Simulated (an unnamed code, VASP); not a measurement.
# B3C2Br: VASP beside the unnamed code

```xyz
6
Lattice="4.1128 0.0000 0.0000 -2.0564 3.5618 0.0000 0.0000 0.0000 6.6032" Properties=species:S:1:pos:R:3 pbc="T T T"
B     2.0564    1.1873    2.3613
B     0.0000    2.3745    4.2419
B     0.0000    0.0000    3.3016
C     2.0564    1.1873    4.9103
C     0.0000    2.3745    1.6929
Br    0.0000    0.0000    0.0000
```

Change from the starting cell: species swapped into the Li3LaBi2 type (P-3m1, No. 164).

Alike in both runs: task single point; functional PBE; k mesh 6 × 6 × 4; occupations gaussian, width 0.1 eV; collinear spin.

```csv
,VASP,unnamed code
version,VASP 6.6.1,unnamed code
potentials or method,"VASP PAW PBE potentials, release 64 (B, C, Br)","scalar-relativistic, plane waves, PAW"
plane-wave cutoff (eV),520,420
valence electrons in the cell,24,24
```

The unnamed code gave:

```
gap on the k mesh at the Fermi level (eV)                     : none
pressure (GPa)                                                : -22.1
traceless stress, the component that is largest in VASP (GPa) : 11.42
rms of the force components (eV/Å)                            : 0.471
net moment per atom (μB)                                      : 0.00
```

Estimate VASP's values.

gap on the k mesh at the Fermi level (eV): none; pressure (GPa): -22.1; traceless stress, the component that is largest in VASP (GPa): 11.43; rms of the force components (eV/Å): 0.471; net moment per atom (μB): 0.00.

Atom by atom the forces differ by 0.000 eV/Å (rms over components). A gap of «none» marks a metal or a gap that the smearing closes. With one functional, cell and mesh, what is left measures potentials, basis and numerics. The unnamed code's warnings: seeded moment not kept.

How long it took:

|  | VASP | unnamed code |
| --- | --- | --- |
| wall time | not given | 9.8 s |
| run on | 1 core | 1 thread |
| processor | Intel Xeon 6975P-C (Granite Rapids) | Arm Neoverse V2 |
| launch command | `mpirun -np 1 vasp_std > vasp.out` | `dft run input.yaml --threads 1 --pin off --max-ram 2560MiB --backend cpu --events-out ev --progress --plain --runs-dir out` |

Each time is that of a single run on a host shared with other jobs, which can slow it. A run may also have computed things that aren't shown. The unnamed code was a development build.
